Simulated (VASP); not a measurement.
Wanted: the native input for a VASP 6.6.1 run.

```
Task                   : electric field gradients
Functional             : LDA
Potentials or basis    : VASP PAW LDA potentials, release 64 (Fe)
Cutoff                 : 520 eV
k mesh                 : 22 × 22 × 12
Occupations            : gaussian, width 0.05 eV
Spin                   : no spin polarisation
Dipole correction      : no
Further INCAR settings : ALGO = Normal; EDIFF = 1e-08; NBANDS = 15
```

The structure of Fe lies in POSCAR:

```
Fe
1.0
    2.4064184730      0.0000000000      0.0000000000
   -1.2032092365      2.0840195297      0.0000000000
    0.0000000000      0.0000000000      3.8054675020
Fe
2
Direct
    0.3333333333      0.6666666667      0.2500000000
    0.6666666667      0.3333333333      0.7500000000
```

This isn't the form of Fe at room conditions, which is bcc.

One way to write it, as run:

INCAR

```
SYSTEM = Fe
  PREC = Accurate
  ENCUT = 520
  EDIFF = 1E-8
  ISMEAR = 0
  SIGMA = 0.05
  LREAL = .FALSE.
  LASPH = .TRUE.
  NELM = 100
  ALGO = Normal
  ISIF = 2
  LWAVE = .FALSE.
  LCHARG = .FALSE.
  LEFG = .TRUE.
  NBANDS = 15
```

KPOINTS

```
regular mesh
0
G
  22 22 12
  0 0 0
```

Potentials or basis: VASP PAW LDA potentials, release 64 (Fe).

Run with:

```bash
$ cat potpaw_LDA.64/Fe/POTCAR > POTCAR
$ mpirun -np 1 vasp_std > vasp.out
```

It gave:

```
Pressure                                : -0.3 GPa
Band gap on the k mesh                  : zero (bands 8 and 9 overlap by 2.09 eV)
Largest electric field gradient by atom : Fe -8.0 V/Å²
```

Caveat: without QUAD_EFG the Cq values of the log hold for a quadrupole moment of 1 mb, not for the nuclei; the run has no spin polarisation.

It took 110 s on 1 thread of Intel Xeon 8259CL (shared host), peak memory 0.2 GiB.
